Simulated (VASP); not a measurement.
The system is AlCo (rocksalt type).

```xyz
2
Lattice="0.0000 2.4138 2.4138 2.4138 0.0000 2.4138 2.4138 2.4138 0.0000" Properties=species:S:1:pos:R:3 pbc="T T T"
Co    0.0000    0.0000    0.0000
Al    2.4138    2.4138    2.4138
```

| Item | Value |
| --- | --- |
| Program | VASP 6.6.1 |
| Task | relaxation of cell and atoms |
| Functional | PBE |
| Potentials or basis | VASP PAW PBE potentials, release 64 (Co, Al) |
| Cutoff | 600 eV |
| k mesh | 15 × 15 × 15 |
| Occupations | fermi-dirac, width 0.05 eV |
| Spin | no spin polarisation |

At the start: pressure -2.9 GPa; volume 14.06 Å³/atom.

Question: Where does the relaxation end?

Answer: Over 3 steps the energy falls by 3.2 meV/atom and the volume is 13.72 Å³/atom (-2.5 %); space group Fm-3m (No. 225, to 0.1 Å) before and after.

The path:
```tsv
step	energy change (eV)	largest force (eV/Å)	pressure (GPa)	volume (Å³)
1	0.0000	0.0000	-2.88	28.13
2	-0.0049	0.0000	1.54	27.11
3	-0.0064	0.0000	-0.03	27.43
```

Final structure:
```xyz
2
Lattice="0.0000 2.3938 2.3938 2.3938 0.0000 2.3938 2.3938 2.3938 0.0000" Properties=species:S:1:pos:R:3 pbc="T T T"
Co    0.0000    0.0000    0.0000
Al    2.3938    2.3938    2.3938
```

Caveat: the run has no spin polarisation.

Time and hardware: the PBE cell relaxation behind this (2 atoms in its input) took 2.5 min of wall time on one MPI rank of AMD EPYC 7R13. Launch command: `mpirun -np 1 vasp_std > vasp.out`. The host was shared with other jobs, which can slow a run.
